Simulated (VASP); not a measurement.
# YMg2CdSe (C2/m) in VASP: single point with PBE

Aim: the single point of YMg2CdSe with PBE.

All numbers are computed with VASP 6.6.1; they aren't measurements. Logs are shortened: lines on timing, memory, paths and dates and some standing lists are left out, and cuts for length are marked.

## (1) The cell of the first run

The structure is monoclinic, space group C2/m (No. 12). The conventional cell has a = 9.280 Å, b = 6.239 Å, c = 5.910 Å, α = 90.00°, β = 104.48°, γ = 90.00°. Within 3.9 Å of Y (site symmetry 2/m) lie 2 Cd at 2.95 Å and 4 Mg at 3.62 Å. Within 3.7 Å of Mg (site symmetry -1) lie 2 Cd at 2.80 Å and 2 Se at 2.80 Å and 2 Mg at 3.12 Å and 2 Y at 3.62 Å. Within 3.7 Å of Cd (site symmetry 2/m) lie 4 Mg at 2.80 Å and 2 Y at 2.95 Å and 2 Se at 3.12 Å. Within 3.7 Å of Se (site symmetry 2/m) lie 4 Mg at 2.80 Å and 2 Cd at 3.12 Å.

The cell was generated, and may not be a known phase.

## (2) Single point, PBE

The input, INCAR:

```
SYSTEM = YMg2CdSe
PREC = Accurate
ENCUT = 600
EDIFF = 1E-6
ISMEAR = 0
SIGMA = 0.2
LREAL = .False.
LASPH = .True.
NELM = 120
ALGO = Normal
ISIF = 2
LWAVE = .False.
LCHARG = .False.
GGA = PE
NBANDS = 24
GGA_COMPAT = .False.
```

The input, KPOINTS:

```
Automatic mesh
0
Gamma
  3 3 4
  0 0 0
```

The input, POSCAR:

```
YMg2CdSe
1.0
    4.6336397914     -3.1195427946      0.2465559006
    4.6336397914      3.1195427946      0.2465559006
   -1.7800451246      0.0000000000      5.6354525465
Y Mg Cd Se
1 2 1 1
Direct
    0.5000000000      0.5000000000      0.5000000000
    0.0000000000      0.5000000000      0.0000000000
    0.5000000000      0.0000000000      0.0000000000
    0.5000000000      0.5000000000      0.0000000000
    0.0000000000      0.0000000000      0.0000000000
```

Potentials or basis: VASP PAW PBE potentials, release 64 (Y_sv, Mg, Cd, Se).

On the command line:

```console
$ cat potpaw_PBE.64/Y_sv/POTCAR potpaw_PBE.64/Mg/POTCAR potpaw_PBE.64/Cd/POTCAR potpaw_PBE.64/Se/POTCAR > POTCAR
$ mpirun -np 1 vasp_std > vasp.out
```

OUTCAR:

```text
SYSTEM = YMg2CdSe
   PREC = Accurate
   ENCUT = 600
   EDIFF = 1E-6
   ISMEAR = 0
   LREAL = .False.
   LASPH = .True.
   NELM = 120
   ISIF = 2
   GGA = PE

 ion  position               nearest neighbor table
   1  0.500  0.500  0.500-   4 2.95   4 2.95   2 3.62   3 3.62   3 3.62   2 3.62
   2  0.000  0.500  0.000-   4 2.80   5 2.80   5 2.80   4 2.80   3 3.12   3 3.12   1 3.62   1 3.62

   3  0.500  0.000  0.000-   4 2.80   5 2.80   4 2.80   5 2.80   2 3.12   2 3.12   1 3.62   1 3.62

   4  0.500  0.500  0.000-   2 2.80   3 2.80   3 2.80   2 2.80   1 2.95   1 2.95   5 3.12   5 3.12

   5  0.000  0.000  0.000-   2 2.80   3 2.80   2 2.80   3 2.80   4 3.12   4 3.12

  LATTYP: Found a base centered monoclinic cell.
 ALAT       =     9.2803895454
 B/A-ratio  =     0.6722870369
 C/A-ratio  =     0.6368156495
 COS(beta)  =    -0.2501044816

  Lattice vectors:

 A1 = (   4.6336397914,  -3.1195427946,   0.2465559006)
 A2 = (   4.6336397914,   3.1195427946,   0.2465559006)
 A3 = (  -1.7800451246,   0.0000000000,   5.6354525465)

Analysis of symmetry for initial positions (statically):
=====================================================================
 Subroutine PRICEL returns:
 Original cell was already a primitive cell.

 Routine SETGRP: Setting up the symmetry group for a
 base centered monoclinic supercell.

 Subroutine GETGRP returns: Found  4 space group operations
 (whereof  4 operations were pure point group operations)
 out of a pool of  4 trial point group operations.

The static configuration has the point symmetry C_2h.

Analysis of symmetry for dynamics (positions and initial velocities):
=====================================================================
 Subroutine PRICEL returns:
 Original cell was already a primitive cell.

 Routine SETGRP: Setting up the symmetry group for a
 base centered monoclinic supercell.

 Subroutine GETGRP returns: Found  4 space group operations
 (whereof  4 operations were pure point group operations)
 out of a pool of  4 trial point group operations.

The dynamic configuration has the point symmetry C_2h.

 Subroutine INISYM returns: Found  4 space group operations
 (whereof  4 operations are pure point group operations),
 and found     1 'primitive' translations

----------------------------------------------------------------------------------------

[... 87 lines left out ...]
   EDIFF  = 0.1E-05   stopping-criterion for ELM
   LREAL  =      F    real-space projection
   EDIFFG = 0.1E-04   stopping-criterion for IOM
   NSW    =      0    number of steps for IOM
   IBRION =     -1    ionic relax: 0-MD 1-quasi-New 2-CG
   NFREE  =      0    steps in history (QN), initial steepest desc. (CG)
   ISIF   =      2    stress and relaxation
   ISYM   =      2    0-nonsym 1-usesym 2-fastsym
   POTIM  = 0.5000    time-step for ionic-motion
   TEBEG  =    0.0;   TEEND  =   0.0 temperature during run
   PSTRESS=    0.0 pullay stress
   NELECT =      33.0000    total number of electrons
   NUPDOWN=      -1.0000    fix difference up-down
   EMIN   =  10.00;   EMAX   =-10.00  energy-range for DOS
   EFERMI =   0.00;   METHOD = LEGACY
   ISMEAR =     0;   SIGMA  =   0.20  broadening in eV -4-tet -1-fermi 0-gaus
   EFERMI_NEDOS =   21; number of points for ismear=-14 and -15
   IALGO  =     38    algorithm
   IMIX   =      4    mixing-type and parameters
     AMIX     =   0.40;   BMIX     =  1.00
     AMIX_MAG =   1.60;   BMIX_MAG =  1.00
  volume/ion in A,a.u.               =      33.13       223.58
  Fermi-wavevector in a.u.,A,eV,Ry     =   0.956113  1.806792 12.437797  0.914152
  Thomas-Fermi vector in A             =   2.085012
   LORBIT       =      0    0 simple, 1 ext, 2 COOP (PROOUT), +10 PAW based schemes
   GGA     = PE    functional components
   LHFCALC =     F    Hartree Fock is set to
   AEXX    =    0.0000 exact exchange contribution
   IVDW    =     0    specifies the selected vdW correction
   LEPSILON=     F    determine dielectric tensor
   LRPA    =     F    only Hartree local field effects (RPA)
 non-spin polarized calculation
 Gauss-broadening in eV      SIGMA  =   0.20
  energy-cutoff  :      600.00
  volume of cell :      165.66
 maximum number of plane-waves:      5544
 NGX is ok and might be reduce to    48

 number of electron      32.9999998 magnetization

 Free energy of the ion-electron system (eV)
  ---------------------------------------------------
  ext. energy  EPLUGINS =         0.00000000
  ---------------------------------------------------
  free energy    TOTEN  =       -13.01508993 eV

  energy without entropy =      -12.91744886  energy(sigma->0) =      -12.96626939

 E-fermi :   1.6883     XC(G=0):  -8.0046

 val. band max:        1.6828414266   @ k =  -0.3333   0.3333   0.2500
 cond. band min:       1.6888401046   @ k =  -0.3333   0.3333   0.0000
 fundamental gap:      0.0059986780
 Fermi energy:         1.6882553918

 k-point     1 :       0.0000    0.0000    0.0000
  band No.  band energies     occupation
      1     -42.6864      2.00000
      2     -22.7523      2.00000
      3     -22.6053      2.00000
      4     -22.4791      2.00000
      5     -11.3226      2.00000
      6      -7.5372      2.00000
[... 367 lines left out ...]
     23       4.1099      0.00000
     24       4.4805      0.00000

------------------------ aborting loop because EDIFF is reached ----------------------------------------

  FORCE on cell =-STRESS in cart. coord.  units (eV):
  Direction    XX          YY          ZZ          XY          YZ          ZX
  --------------------------------------------------------------------------------------
  -------------------------------------------------------------------------------------
  Total       -0.3595563      0.1782789      0.5724705      0.0000000      0.0000000      0.4107849
  in kB       -3.4774979      1.7242491      5.5367262      0.0000000      0.0000000      3.9729622
  external PRESSURE =       1.2611591 kB  Pullay stress =       0.0000000 kB

 VOLUME and BASIS-vectors are now :
 -----------------------------------------------------------------------------
  energy-cutoff  :      600.00
  volume of cell :      165.66
      direct lattice vectors                 reciprocal lattice vectors
     4.633639791 -3.119542795  0.246555901     0.106122903 -0.160279898  0.033520566
     4.633639791  3.119542795  0.246555901     0.106122903  0.160279898  0.033520566
    -1.780045125  0.000000000  5.635452546    -0.009285937  0.000000000  0.174514931

 POSITION                                       TOTAL-FORCE (eV/Angst)
 -----------------------------------------------------------------------------------
      3.74362      0.00000      3.06428        -0.000000      0.000000     -0.000000
      2.31682      1.55977      0.12328        -0.000000     -0.000000     -0.000000
      2.31682     -1.55977      0.12328         0.000000     -0.000000      0.000000
      4.63364      0.00000      0.24656         0.000000     -0.000000     -0.000000
      0.00000      0.00000      0.00000         0.000000     -0.000000     -0.000000
 -----------------------------------------------------------------------------------
    total drift:                               -0.000000     -0.000000      0.000000

  FREE ENERGIE OF THE ION-ELECTRON SYSTEM (eV)
  ---------------------------------------------------
  free  energy   TOTEN  =       -13.0150899255 eV

  energy  without entropy=      -12.9174488576  energy(sigma->0) =      -12.96626939
```

It took 90 s on 1 thread of Intel Xeon (Emerald Rapids), shared host; peak memory 0.39 GiB.

What came out:

* Free energy: -13.0151 eV
* Pressure: 0.1 GPa
* Band gap on the k mesh: zero (an odd number of electrons rules out a gap without spin polarisation)

Stress tensor (GPa, compression positive):
```
-0.35  0.00  0.40
 0.00  0.17  0.00
 0.40  0.00  0.55
```

Levels at points of the mesh, in eV from the Fermi level:
```
           k point  band 14  band 15  band 16  band 17  band 18  band 19
(0.00, 0.00, 0.00)    -2.70    -0.91    -0.64    -0.37     0.41     0.88
(0.00, 0.00, 0.50)    -3.66    -1.41    -0.60     0.24     0.31     0.77
```

Caveat: the k points lie up to 0.41 Å⁻¹ apart, too coarse for converged energies and pressures of a metal.
